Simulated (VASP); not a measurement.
# SiGe3 (R3m) in VASP: single point with PBE

Aim: the single point of SiGe3 with PBE.

Program: VASP 6.6.1. These are calculated values, not measurements. Logs are shortened: lines on timing, memory, paths and dates and some standing lists are left out, and cuts for length are marked.

## (1) The cell of the first run

The structure is trigonal, space group R3m (No. 160). The conventional cell has a = 3.968 Å, b = 3.968 Å, c = 19.402 Å, α = 90.00°, β = 90.00°, γ = 120.00°. Si (site symmetry 3m) has 4 Ge at 2.40 to 2.42 Å within 3.2 Å. Ge (site symmetry 3m) has 4 Ge at 2.44 to 2.46 Å within 3.2 Å. Within 3.2 Å of Ge (site symmetry 3m) lie 3 Si at 2.42 Å and 1 Ge at 2.46 Å. Ge (site symmetry 3m) has 1 Si at 2.40 Å and 3 Ge at 2.44 Å within 3.2 Å.

## (2) Single point, PBE

Input file INCAR:

```
SYSTEM = SiGe3
ALGO     = Normal         ! electronic algorithm
EDIFF    = 1E-6           ! SCF threshold, eV
ENCUT    = 500            ! plane-wave cutoff, eV
GGA      = PE             ! functional
GGA_COMPAT= .False.      
ISIF     = 2              ! what is computed and relaxed
ISMEAR   = 0              ! smearing method
LASPH    = .True.         ! aspherical terms in the spheres
LCHARG   = .False.        ! write CHGCAR
LREAL    = .False.        ! projectors in reciprocal space
LWAVE    = .False.        ! write WAVECAR
NBANDS   = 31             ! bands
NELM     = 120            ! most SCF steps
PREC     = Accurate       ! precision mode
SIGMA    = 0.01           ! smearing width, eV
```

Input file KPOINTS:

```
k-points
0
Gamma
  4 4 4
  0 0 0
```

Input file POSCAR:

```
SiGe3
1.0
    1.9838896584      1.1453992283      6.4671923426
   -1.9838896584      1.1453992283      6.4671923426
    0.0000000000     -2.2907984566      6.4671923426
Si Ge
1 3
Direct
    1.0000856435      0.0000856435      0.0000856435
    0.5000462168      0.5000462168      0.5000462168
    0.3734068926      0.3734068926      0.3734068926
    0.8764612472      0.8764612472      0.8764612472
```

Potentials or basis: VASP PAW PBE potentials, release 64 (Si, Ge_d).

The run is started by

```console
cat potpaw_PBE.64/Si/POTCAR potpaw_PBE.64/Ge_d/POTCAR > POTCAR
mpirun -np 1 vasp_std > vasp.out
```

OUTCAR:

```text
SYSTEM = SiGe3
   EDIFF = 1E-6
   ENCUT = 500
   GGA = PE
   ISIF = 2
   ISMEAR = 0
   LASPH = .True.
   LREAL = .False.
   NELM = 120
   PREC = Accurate

 ion  position               nearest neighbor table
   1  0.000  0.000  0.000-   4 2.40   3 2.42   3 2.42   3 2.42
   2  0.500  0.500  0.500-   4 2.44   4 2.44   4 2.44   3 2.46
   3  0.373  0.373  0.373-   1 2.42   1 2.42   1 2.42   2 2.46
   4  0.876  0.876  0.876-   1 2.40   2 2.44   2 2.44   2 2.44

  LATTYP: Found a trigonal (rhomboedric) cell.
 ALAT       =     6.8609280979
 COS(alpha) =     0.8327757385

  Lattice vectors:

 A1 = (   1.9838896584,   1.1453992283,   6.4671923426)
 A2 = (  -1.9838896584,   1.1453992283,   6.4671923426)
 A3 = (   0.0000000000,  -2.2907984566,   6.4671923426)

Analysis of symmetry for initial positions (statically):
=====================================================================
 Subroutine PRICEL returns:
 Original cell was already a primitive cell.

 Routine SETGRP: Setting up the symmetry group for a
 trigonal (rhombohedral) supercell.

 Subroutine GETGRP returns: Found  6 space group operations
 (whereof  6 operations were pure point group operations)
 out of a pool of 12 trial point group operations.

The static configuration has the point symmetry C_3v.

Analysis of symmetry for dynamics (positions and initial velocities):
=====================================================================
 Subroutine PRICEL returns:
 Original cell was already a primitive cell.

 Routine SETGRP: Setting up the symmetry group for a
 trigonal (rhombohedral) supercell.

 Subroutine GETGRP returns: Found  6 space group operations
 (whereof  6 operations were pure point group operations)
 out of a pool of 12 trial point group operations.

The dynamic configuration has the point symmetry C_3v.

 Subroutine INISYM returns: Found  6 space group operations
 (whereof  6 operations are pure point group operations),
 and found     1 'primitive' translations

----------------------------------------------------------------------------------------

                                     Primitive cell

[... 74 lines left out ...]
   ISTART =      0    job   : 0-new  1-cont  2-samecut
   ICHARG =      2    charge: 1-file 2-atom 10-const
   ISPIN  =      1    spin polarized calculation?
   LNONCOLLINEAR =      F non collinear calculations
   LSORBIT =      F    spin-orbit coupling
   LASPH  =      T    aspherical Exc in radial PAW
   ENCUT  =  500.0 eV  36.75 Ry    6.06 a.u.  12.51 12.51 12.51*2*pi/ulx,y,z
   NELM   =    120;   NELMIN=  2; NELMDL= -5     # of ELM steps
   EDIFF  = 0.1E-05   stopping-criterion for ELM
   LREAL  =      F    real-space projection
   EDIFFG = 0.1E-04   stopping-criterion for IOM
   NSW    =      0    number of steps for IOM
   IBRION =     -1    ionic relax: 0-MD 1-quasi-New 2-CG
   NFREE  =      0    steps in history (QN), initial steepest desc. (CG)
   ISIF   =      2    stress and relaxation
   ISYM   =      2    0-nonsym 1-usesym 2-fastsym
   POTIM  = 0.5000    time-step for ionic-motion
   TEBEG  =    0.0;   TEEND  =   0.0 temperature during run
   PSTRESS=    0.0 pullay stress
   NELECT =      46.0000    total number of electrons
   NUPDOWN=      -1.0000    fix difference up-down
   EMIN   =  10.00;   EMAX   =-10.00  energy-range for DOS
   EFERMI =   0.00;   METHOD = LEGACY
   ISMEAR =     0;   SIGMA  =   0.01  broadening in eV -4-tet -1-fermi 0-gaus
   EFERMI_NEDOS =   21; number of points for ismear=-14 and -15
   IALGO  =     38    algorithm
   IMIX   =      4    mixing-type and parameters
     AMIX     =   0.40;   BMIX     =  1.00
     AMIX_MAG =   1.60;   BMIX_MAG =  1.00
  volume/ion in A,a.u.               =      22.04       148.76
  Fermi-wavevector in a.u.,A,eV,Ry     =   1.317893  2.490457 23.631186  1.736843
  Thomas-Fermi vector in A             =   2.447902
   LORBIT       =      0    0 simple, 1 ext, 2 COOP (PROOUT), +10 PAW based schemes
   GGA     = PE    functional components
   LHFCALC =     F    Hartree Fock is set to
   AEXX    =    0.0000 exact exchange contribution
   IVDW    =     0    specifies the selected vdW correction
   LEPSILON=     F    determine dielectric tensor
   LRPA    =     F    only Hartree local field effects (RPA)
 non-spin polarized calculation
 Gauss-broadening in eV      SIGMA  =   0.01
  energy-cutoff  :      500.00
  volume of cell :       88.17
 maximum number of plane-waves:      2253
   NGX = 25   NGY = 25   NGZ = 25

 number of electron      46.0000021 magnetization

 Free energy of the ion-electron system (eV)
  ---------------------------------------------------
  ext. energy  EPLUGINS =         0.00000000
  ---------------------------------------------------
  free energy    TOTEN  =       -18.64489017 eV

  energy without entropy =      -18.64489017  energy(sigma->0) =      -18.64489017

 E-fermi :   5.2903     XC(G=0):  -9.7825

 val. band max:        5.1935597757   @ k =   0.0000   0.0000   0.0000
 cond. band min:       5.5774826295   @ k =   0.0000   0.0000   0.0000
 fundamental gap:      0.3839228538
 Fermi energy:         5.2902682221

 k-point     1 :       0.0000    0.0000    0.0000
  band No.  band energies     occupation
      1     -19.4845      2.00000
      2     -19.4845      2.00000
      3     -19.4824      2.00000
      4     -19.4175      2.00000
      5     -19.4175      2.00000
      6     -19.3485      2.00000
[... 431 lines left out ...]
     30      10.7907      0.00000
     31      11.3192      0.00000

------------------------ aborting loop because EDIFF is reached ----------------------------------------

  FORCE on cell =-STRESS in cart. coord.  units (eV):
  Direction    XX          YY          ZZ          XY          YZ          ZX
  --------------------------------------------------------------------------------------
  -------------------------------------------------------------------------------------
  Total        1.6767480      1.6767480      0.9449927      0.0000000      0.0000000      0.0000000
  in kB       30.4675097     30.4675097     17.1710798      0.0000000      0.0000000      0.0000000
  external PRESSURE =      26.0353664 kB  Pullay stress =       0.0000000 kB

 VOLUME and BASIS-vectors are now :
 -----------------------------------------------------------------------------
  energy-cutoff  :      500.00
  volume of cell :       88.17
      direct lattice vectors                 reciprocal lattice vectors
     1.983889658  1.145399228  6.467192343     0.252030146  0.145509673  0.051542202
    -1.983889658  1.145399228  6.467192343    -0.252030146  0.145509673  0.051542202
     0.000000000 -2.290798457  6.467192343     0.000000000 -0.291019345  0.051542202

 POSITION                                       TOTAL-FORCE (eV/Angst)
 -----------------------------------------------------------------------------------
      0.00000      0.00000      0.00166         0.000000      0.000000      0.000084
      0.00000      0.00000      9.70169         0.000000      0.000000      0.008581
      0.00000      0.00000      7.24468         0.000000      0.000000     -0.076088
      0.00000      0.00000     17.00473         0.000000     -0.000000      0.067423
 -----------------------------------------------------------------------------------
    total drift:                                0.000000     -0.000000      0.000271

  FREE ENERGIE OF THE ION-ELECTRON SYSTEM (eV)
  ---------------------------------------------------
  free  energy   TOTEN  =       -18.6448901710 eV

  energy  without entropy=      -18.6448901710  energy(sigma->0) =      -18.64489017
```

stdout:

```text
POSCAR found type information on POSCAR SiGe
 POSCAR found :  2 types and       4 ions
 scaLAPACK will be used
 LDA part: xc-table for (Slater+PW92), standard interpolation
 POSCAR, INCAR and KPOINTS ok, starting setup
 FFT: planning ... GRIDC
 FFT: planning ... GRID_SOFT
 FFT: planning ... GRID
 WAVECAR not read
 entering main loop
```

Wall time 72 s (1 thread of Intel Xeon 8481C, shared host); peak memory 0.34 GiB.

What came out:

* Free energy: -18.6449 eV
* Pressure: 2.6 GPa
* Largest force: 0.076 eV/Å
* Band gap on the k mesh: 0.38 eV

Forces on the atoms (eV/Å):
```
Si   0.000  0.000  0.000
Ge   0.000  0.000  0.009
Ge   0.000  0.000 -0.076
Ge   0.000  0.000  0.067
```

Caveat: the k points lie up to 0.46 Å⁻¹ apart. A k mesh can miss the band edges.
